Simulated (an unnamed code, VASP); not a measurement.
# One calculation of B3As5, two programs

```
CELL_PARAMETERS angstrom
6.48086 0.00000 0.00000
0.00000 6.48086 0.00000
0.00000 0.00000 5.82452
ATOMIC_POSITIONS crystal
B 0.50000 0.50000 0.22814
B 0.50000 0.50000 0.77186
B 0.50000 0.50000 0.50000
As 0.22311 0.50000 0.00000
As 0.77689 0.50000 0.00000
As 0.50000 0.22311 0.00000
As 0.50000 0.77689 0.00000
As 0.00000 0.00000 0.00000
```

Alike in both runs: functional PBE; k mesh 4 × 4 × 3; occupations gaussian, width 0.2 eV; no spin polarisation.

The unnamed code relaxed the structure, and its values are those at the end. VASP's run is a single point on that final structure, the one shown.

```csv
,VASP,unnamed code
version,VASP 6.6.1,unnamed code
potentials or method,"VASP PAW PBE potentials, release 64 (B, As)","scalar-relativistic, plane waves, PAW"
plane-wave cutoff (eV),500,420
valence electrons in the cell,34,84
```

```tsv
	VASP	unnamed code	unnamed code less VASP
gap on the k mesh at the Fermi level (eV)	none	none	-
pressure (GPa)	0.1	-0.1	-0.15
rms of the force components (eV/Å)	0.060	0.022	-0.0377
```

A gap of «none» marks a metal or a gap that the smearing closes. With one functional, cell and mesh, what is left measures potentials, basis and numerics. VASP's potentials hold 34 valence electrons a cell and the unnamed code's 84, so a difference there can come from the potentials and not from the codes.

How long it took:

|  | unnamed code | VASP |
| --- | --- | --- |
| wall time | 74 s | not given |
| run on | 1 thread | 1 core |
| processor | Intel Xeon 6975P-C (Granite Rapids) | Intel Xeon 8259CL |
| launch command | `dft run input.yaml --threads 1 --pin off --max-ram 2560MiB --backend cpu --events-out ev --progress --plain --runs-dir out` | `mpirun -np 1 vasp_std > vasp.out` |

Each time is that of a single run on a host shared with other jobs, which can slow it. The unnamed code's time covers its whole relaxation, of 15 steps. The unnamed code was a development build. These times show the scale of the cost.
